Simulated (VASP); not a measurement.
# Al4Ga3 (P6/mmm) in VASP: single point with PBE

Aim: the single point of Al4Ga3 with PBE.

Program: VASP 6.6.1. These are calculated values, not measurements. Logs are shortened: lines on timing, memory, paths and dates and some standing lists are left out, and cuts for length are marked.

## Step 1: The cell of the first run

The structure is hexagonal, space group P6/mmm (No. 191). The conventional cell has a = 5.174 Å, b = 5.174 Å, c = 7.329 Å, α = 90.00°, β = 90.00°, γ = 120.00°. Al (site symmetry 3m) has 4 Al at 2.66 to 2.99 Å and 3 Ga at 2.77 Å within 3.5 Å. Ga (site symmetry mmm) has 4 Ga at 2.59 Å and 4 Al at 2.77 Å within 3.4 Å.

The cell was generated, and may not be a known phase.

## Step 2: Single point, PBE

INCAR reads:

```
SYSTEM = Al4Ga3
PREC     = Accurate       ! precision mode
ENCUT    = 500            ! plane-wave cutoff, eV
EDIFF    = 1E-6           ! SCF threshold, eV
ISMEAR   = 0              ! smearing method
SIGMA    = 0.2            ! smearing width, eV
LREAL    = .FALSE.        ! projectors in reciprocal space
LASPH    = .TRUE.         ! aspherical terms in the spheres
NELM     = 120            ! most SCF steps
ALGO     = Normal         ! electronic algorithm
ISIF     = 2              ! what is computed and relaxed
LWAVE    = .FALSE.        ! write WAVECAR
LCHARG   = .FALSE.        ! write CHGCAR
GGA      = PE             ! functional
NBANDS   = 34             ! bands
GGA_COMPAT= .FALSE.
```

KPOINTS reads:

```
Automatic mesh
0
G
  4 4 3
  0 0 0
```

POSCAR reads:

```
Al4Ga3
1.0
    5.1737363872      0.0000000000      0.0000000000
   -2.5868681936      4.4805871438      0.0000000000
    0.0000000000      0.0000000000      7.3294962827
Al Ga
4 3
Direct
    0.3333333333      0.6666666667      0.3187564714
    0.6666666667      0.3333333333      0.3187564714
    0.6666666667      0.3333333333      0.6812435286
    0.3333333333      0.6666666667      0.6812435286
    0.5000000000      0.0000000000      0.0000000000
    0.0000000000      0.5000000000      0.0000000000
    0.5000000000      0.5000000000      0.0000000000
```

Potentials or basis: VASP PAW PBE potentials, release 64 (Al, Ga_d).

Started as:

```sh
> cat potpaw_PBE.64/Al/POTCAR potpaw_PBE.64/Ga_d/POTCAR > POTCAR
> mpirun -np 1 vasp_std > vasp.out
```

OUTCAR:

```text
SYSTEM = Al4Ga3
   PREC = Accurate
   ENCUT = 500
   EDIFF = 1E-6
   ISMEAR = 0
   LREAL = .FALSE.
   LASPH = .TRUE.
   NELM = 120
   ISIF = 2
   GGA = PE

 ion  position               nearest neighbor table
   1  0.333  0.667  0.319-   4 2.66   6 2.77   5 2.77   7 2.77   2 2.99   2 2.99   2 2.99
   2  0.667  0.333  0.319-   3 2.66   6 2.77   5 2.77   7 2.77   1 2.99   1 2.99   1 2.99
   3  0.667  0.333  0.681-   2 2.66   6 2.77   5 2.77   7 2.77   4 2.99   4 2.99   4 2.99
   4  0.333  0.667  0.681-   1 2.66   6 2.77   5 2.77   7 2.77   3 2.99   3 2.99   3 2.99
   5  0.500  0.000  0.000-   6 2.59   7 2.59   7 2.59   6 2.59   1 2.77   2 2.77   3 2.77   4 2.77

   6  0.000  0.500  0.000-   7 2.59   7 2.59   5 2.59   5 2.59   1 2.77   2 2.77   3 2.77   4 2.77

   7  0.500  0.500  0.000-   6 2.59   6 2.59   5 2.59   5 2.59   1 2.77   2 2.77   3 2.77   4 2.77

  LATTYP: Found a hexagonal cell.
 ALAT       =     5.1737363872
 C/A-ratio  =     1.4166737024

  Lattice vectors:

 A1 = (   5.1737363872,   0.0000000000,   0.0000000000)
 A2 = (  -2.5868681936,   4.4805871438,   0.0000000000)
 A3 = (   0.0000000000,   0.0000000000,   7.3294962827)

Analysis of symmetry for initial positions (statically):
=====================================================================
 Subroutine PRICEL returns:
 Original cell was already a primitive cell.

 Routine SETGRP: Setting up the symmetry group for a
 hexagonal supercell.

 Subroutine GETGRP returns: Found 24 space group operations
 (whereof 24 operations were pure point group operations)
 out of a pool of 24 trial point group operations.

The static configuration has the point symmetry D_6h.

Analysis of symmetry for dynamics (positions and initial velocities):
=====================================================================
 Subroutine PRICEL returns:
 Original cell was already a primitive cell.

 Routine SETGRP: Setting up the symmetry group for a
 hexagonal supercell.

 Subroutine GETGRP returns: Found 24 space group operations
 (whereof 24 operations were pure point group operations)
 out of a pool of 24 trial point group operations.

The dynamic configuration has the point symmetry D_6h.

 Subroutine INISYM returns: Found 24 space group operations
 (whereof 24 operations are pure point group operations),
 and found     1 'primitive' translations

----------------------------------------------------------------------------------------

                                     Primitive cell

  volume of cell :     169.9078

  direct lattice vectors                    reciprocal lattice vectors
     5.173736387  0.000000000  0.000000000     0.193283910  0.111592518  0.000000000
    -2.586868194  4.480587144  0.000000000     0.000000000  0.223185035  0.000000000
     0.000000000  0.000000000  7.329496283     0.000000000  0.000000000  0.136435024

  length of vectors
     5.173736387  5.173736387  7.329496283     0.223185035  0.223185035  0.136435024

  position of ions in fractional coordinates (direct lattice)
     0.333333333  0.666666667  0.318756471
     0.666666667  0.333333333  0.318756471
     0.666666667  0.333333333  0.681243529
     0.333333333  0.666666667  0.681243529
     0.500000000  0.000000000  0.000000000
     1.000000000  0.500000000  0.000000000
     0.500000000  0.500000000  0.000000000

  ion indices of the primitive-cell ions
   primitive index   ion index
                 1           1
                 2           2
                 3           3
                 4           4
                 5           5
                 6           6
                 7           7

----------------------------------------------------------------------------------------

 KPOINTS: Automatic mesh

Automatic generation of k-mesh.
 Grid dimensions read from file:
 generate k-points for:    4    4    3

 Generating k-lattice:

  Cartesian coordinates                     Fractional coordinates (reciprocal lattice)
     0.048320978  0.027898129  0.000000000     0.250000000 -0.000000000  0.000000000
     0.000000000  0.055796259  0.000000000     0.000000000  0.250000000  0.000000000
     0.000000000  0.000000000  0.045478341     0.000000000  0.000000000  0.333333333

  Length of vectors
     0.055796259  0.055796259  0.045478341

  Shift w.r.t. Gamma in fractional coordinates (k-lattice)
     0.000000000  0.000000000  0.000000000

 Subroutine IBZKPT returns following result:
 ===========================================

 Found      8 irreducible k-points:

 Following reciprocal coordinates:
            Coordinates               Weight
  0.000000  0.000000  0.000000      1.000000
  0.250000 -0.000000  0.000000      6.000000
  0.500000 -0.000000  0.000000      3.000000
  0.250000  0.250000  0.000000      6.000000
  0.000000  0.000000  0.333333      2.000000
  0.250000 -0.000000  0.333333     12.000000
  0.500000 -0.000000  0.333333      6.000000
  0.250000  0.250000  0.333333     12.000000
   k-points           NKPTS =      8   k-points in BZ     NKDIM =      8   number of bands    NBANDS=     34
   number of dos      NEDOS =    301   number of ions     NIONS =      7
   total plane-waves  NPLWV =  86400
   dimension x,y,z NGX =    40 NGY =   40 NGZ =   54
   dimension x,y,z NGXF=    80 NGYF=   80 NGZF=  108
   ions per type =               4   3
   NGX,Y,Z   is equivalent  to a cutoff of  12.85, 12.85, 12.25 a.u.
   NGXF,Y,Z  is equivalent  to a cutoff of  25.71, 25.71, 24.50 a.u.
 SYSTEM =  Al4Ga3
   PREC   = accura    normal or accurate (medium, high low for compatibility)
   ISTART =      0    job   : 0-new  1-cont  2-samecut
   ICHARG =      2    charge: 1-file 2-atom 10-const
   ISPIN  =      1    spin polarized calculation?
   LNONCOLLINEAR =      F non collinear calculations
   LSORBIT =      F    spin-orbit coupling
   LASPH  =      T    aspherical Exc in radial PAW
   ENCUT  =  500.0 eV  36.75 Ry    6.06 a.u.   9.43  9.43 13.36*2*pi/ulx,y,z
   NELM   =    120;   NELMIN=  2; NELMDL= -5     # of ELM steps
   EDIFF  = 0.1E-05   stopping-criterion for ELM
   LREAL  =      F    real-space projection
   EDIFFG = 0.1E-04   stopping-criterion for IOM
   NSW    =      0    number of steps for IOM
   IBRION =     -1    ionic relax: 0-MD 1-quasi-New 2-CG
   NFREE  =      0    steps in history (QN), initial steepest desc. (CG)
   ISIF   =      2    stress and relaxation
   ISYM   =      2    0-nonsym 1-usesym 2-fastsym
   POTIM  = 0.5000    time-step for ionic-motion
   TEBEG  =    0.0;   TEEND  =   0.0 temperature during run
   PSTRESS=    0.0 pullay stress
   NELECT =      51.0000    total number of electrons
   NUPDOWN=      -1.0000    fix difference up-down
   EMIN   =  10.00;   EMAX   =-10.00  energy-range for DOS
   EFERMI =   0.00;   METHOD = LEGACY
   ISMEAR =     0;   SIGMA  =   0.20  broadening in eV -4-tet -1-fermi 0-gaus
   EFERMI_NEDOS =   21; number of points for ismear=-14 and -15
   IALGO  =     38    algorithm
   IMIX   =      4    mixing-type and parameters
     AMIX     =   0.40;   BMIX     =  1.00
     AMIX_MAG =   1.60;   BMIX_MAG =  1.00
  volume/ion in A,a.u.               =      24.27       163.80
  Fermi-wavevector in a.u.,A,eV,Ry     =   1.096126  2.071378 16.347291  1.201492
  Thomas-Fermi vector in A             =   2.232462
   LORBIT       =      0    0 simple, 1 ext, 2 COOP (PROOUT), +10 PAW based schemes
   GGA     = PE    functional components
   LHFCALC =     F    Hartree Fock is set to
   AEXX    =    0.0000 exact exchange contribution
   IVDW    =     0    specifies the selected vdW correction
   LEPSILON=     F    determine dielectric tensor
   LRPA    =     F    only Hartree local field effects (RPA)
 non-spin polarized calculation
 Gauss-broadening in eV      SIGMA  =   0.20
  energy-cutoff  :      500.00
  volume of cell :      169.91
 maximum number of plane-waves:      4324
 NGX is ok and might be reduce to    40

 number of electron      51.0000027 magnetization

 Free energy of the ion-electron system (eV)
  ---------------------------------------------------
  ext. energy  EPLUGINS =         0.00000000
  ---------------------------------------------------
  free energy    TOTEN  =       -21.08226556 eV

  energy without entropy =      -20.97951571  energy(sigma->0) =      -21.03089064

 E-fermi :   3.9530     XC(G=0):  -8.8155

 val. band max:        3.9346251563   @ k =   0.5000  -0.0000   0.3333
 cond. band min:       4.0248540494   @ k =   0.2500   0.2500   0.3333
 fundamental gap:      0.0902288931
 Fermi energy:         3.9530273798

 k-point     1 :       0.0000    0.0000    0.0000
  band No.  band energies     occupation
      1     -11.6530      2.00000
      2     -11.4766      2.00000
      3     -11.4766      2.00000
      4     -11.4138      2.00000
      5     -11.2444      2.00000
      6     -11.2027      2.00000
[... 26 lines left out ...]
     33       6.8376      0.00000
     34       7.1953      0.00000

 k-point     2 :       0.2500   -0.0000    0.0000
  band No.  band energies     occupation
      1     -11.5713      2.00000
      2     -11.4510      2.00000
      3     -11.3859      2.00000
      4     -11.3712      2.00000
      5     -11.2198      2.00000
      6     -11.1993      2.00000
[... 26 lines left out ...]
     33       7.6343      0.00000
     34       8.1710      0.00000

 k-point     3 :       0.5000   -0.0000    0.0000
  band No.  band energies     occupation
      1     -11.5062      2.00000
      2     -11.3343      2.00000
      3     -11.3121      2.00000
      4     -11.1993      2.00000
      5     -11.1946      2.00000
      6     -11.1739      2.00000
[... 26 lines left out ...]
     33       7.5542      0.00000
     34       8.0382      0.00000

 k-point     4 :       0.2500    0.2500    0.0000
  band No.  band energies     occupation
      1     -11.4406      2.00000
      2     -11.4190      2.00000
      3     -11.3032      2.00000
      4     -11.2458      2.00000
      5     -11.2065      2.00000
      6     -11.1943      2.00000
[... 26 lines left out ...]
     33       7.7043      0.00000
     34       7.8560      0.00000

 k-point     5 :       0.0000    0.0000    0.3333
  band No.  band energies     occupation
      1     -11.6530      2.00000
      2     -11.4766      2.00000
      3     -11.4766      2.00000
      4     -11.4138      2.00000
      5     -11.2441      2.00000
      6     -11.2027      2.00000
[... 26 lines left out ...]
     33       7.6242      0.00000
     34       7.8739      0.00000

 k-point     6 :       0.2500   -0.0000    0.3333
  band No.  band energies     occupation
      1     -11.5713      2.00000
      2     -11.4510      2.00000
      3     -11.3859      2.00000
      4     -11.3713      2.00000
      5     -11.2196      2.00000
      6     -11.1993      2.00000
[... 26 lines left out ...]
     33       7.3855      0.00000
     34       8.1339      0.00000

 k-point     7 :       0.5000   -0.0000    0.3333
  band No.  band energies     occupation
      1     -11.5062      2.00000
      2     -11.3343      2.00000
      3     -11.3122      2.00000
      4     -11.1993      2.00000
      5     -11.1946      2.00000
      6     -11.1740      2.00000
[... 26 lines left out ...]
     33       8.0631      0.00000
     34       8.4062      0.00000

 k-point     8 :       0.2500    0.2500    0.3333
  band No.  band energies     occupation
      1     -11.4406      2.00000
      2     -11.4190      2.00000
      3     -11.3033      2.00000
      4     -11.2457      2.00000
      5     -11.2066      2.00000
      6     -11.1943      2.00000
[... 26 lines left out ...]
     33       7.8818      0.00000
     34       8.7654      0.00000

------------------------ aborting loop because EDIFF is reached ----------------------------------------

  FORCE on cell =-STRESS in cart. coord.  units (eV):
  Direction    XX          YY          ZZ          XY          YZ          ZX
  --------------------------------------------------------------------------------------
  -------------------------------------------------------------------------------------
  Total       -0.0848158     -0.0848158      0.0615098      0.0000000      0.0000000      0.0000000
  in kB       -0.7997860     -0.7997860      0.5800182      0.0000000      0.0000000      0.0000000
  external PRESSURE =      -0.3398513 kB  Pullay stress =       0.0000000 kB

 VOLUME and BASIS-vectors are now :
 -----------------------------------------------------------------------------
  energy-cutoff  :      500.00
  volume of cell :      169.91
      direct lattice vectors                 reciprocal lattice vectors
     5.173736387  0.000000000  0.000000000     0.193283910  0.111592518  0.000000000
    -2.586868194  4.480587144  0.000000000     0.000000000  0.223185035  0.000000000
     0.000000000  0.000000000  7.329496283     0.000000000  0.000000000  0.136435024

 POSITION                                       TOTAL-FORCE (eV/Angst)
 -----------------------------------------------------------------------------------
     -0.00000      2.98706      2.33632        -0.000000     -0.000000      0.008843
      2.58687      1.49353      2.33632        -0.000000      0.000000      0.008843
      2.58687      1.49353      4.99317         0.000000      0.000000     -0.008843
     -0.00000      2.98706      4.99317        -0.000000      0.000000     -0.008843
      2.58687      0.00000      0.00000         0.000000     -0.000000      0.000000
     -1.29343      2.24029      0.00000         0.000000     -0.000000      0.000000
      1.29343      2.24029      0.00000         0.000000     -0.000000      0.000000
 -----------------------------------------------------------------------------------
    total drift:                               -0.000000      0.000000     -0.000000

  FREE ENERGIE OF THE ION-ELECTRON SYSTEM (eV)
  ---------------------------------------------------
  free  energy   TOTEN  =       -21.0822655589 eV

  energy  without entropy=      -20.9795157149  energy(sigma->0) =      -21.03089064
```

Wall time 48 s (1 thread of Intel Xeon 8481C, shared host); peak memory 0.28 GiB.

Results:

| Quantity | Value |
| --- | --- |
| Free energy | -21.0823 eV |
| Pressure | 0.0 GPa |
| Largest force | 0.009 eV/Å |
| Band gap on the k mesh | zero (an odd number of electrons rules out a gap without spin polarisation) |

Forces on the atoms (eV/Å):
```
Al   0.000  0.000  0.009
Al   0.000  0.000  0.009
Al   0.000  0.000 -0.009
Al   0.000  0.000 -0.009
Ga   0.000  0.000  0.000
Ga   0.000  0.000  0.000
Ga   0.000  0.000  0.000
```

Stress tensor (GPa, compression positive):
```
-0.08  0.00  0.00
 0.00 -0.08  0.00
 0.00  0.00  0.06
```

Levels at points of the mesh, in eV from the Fermi level:
```tsv
k point	band 22	band 23	band 24	band 25	band 26	band 27	band 28	band 29	band 30	band 31
(0.00, 0.00, 0.00)	-1.45	-1.18	-1.18	-0.59	-0.59	-0.08	0.42	0.42	1.10	1.60
(0.50, 0.00, 0.00)	-4.24	-2.82	-1.12	-0.45	0.85	1.53	2.25	2.36	3.03	3.13
```

The gap in the log of VASP goes by the Fermi energy; the results here count the filled bands.